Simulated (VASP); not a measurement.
Hg:

```xyz
2
Lattice="3.4618 0.0000 0.0000 -1.7309 2.9980 0.0000 0.0000 0.0000 5.4875" Properties=species:S:1:pos:R:3 pbc="T T T"
Hg    1.7309    0.9993    4.1157
Hg    0.0000    1.9987    1.3719
```

Base run:

* Program: VASP 6.6.1
* Functional: PBE
* Potentials or basis: VASP PAW PBE potentials, release 64 (Hg)
* Cutoff: 500 eV
* k mesh: 6 × 6 × 4
* Occupations: gaussian, width 0.1 eV
* Spin: no spin polarisation
* Hubbard terms: Hg d U = 5.1 eV, J = 0.55 eV

Its results: band gap on the k mesh zero (bands 12 and 13 overlap by 0.01 eV); pressure 1.5 GPa.

Problem. The run is repeated on the same cell with these changes: functional from PBE to PBEsol; hubbard terms from Hg d U = 5.1 eV, J = 0.55 eV to none. What comes out?

Solution. Band gap on the k mesh zero (bands 12 and 13 overlap by 0.14 eV); pressure -2.1 GPa.

Several settings changed at once.

Caveats: spin-orbit coupling is left out, which moves the levels of the heavy elements; U without spin polarisation on a metal has little footing (at least some runs); the U is typed as a test and isn't derived for this compound (at least some runs); the PAW data sets were made with another functional, which shifts forces and pressure a little (at least some runs).

Wall-clock times with 2 atoms in the input: PBEsol single point, 26 s; PBE+U single point, 28 s. They ran on one MPI rank of Intel Xeon Platinum 8259CL (Skylake/Cascade Lake). Launch command: `mpirun -np 1 vasp_std > vasp.out`. This isn't a like-for-like benchmark. The hosts were shared, so the times are rough.
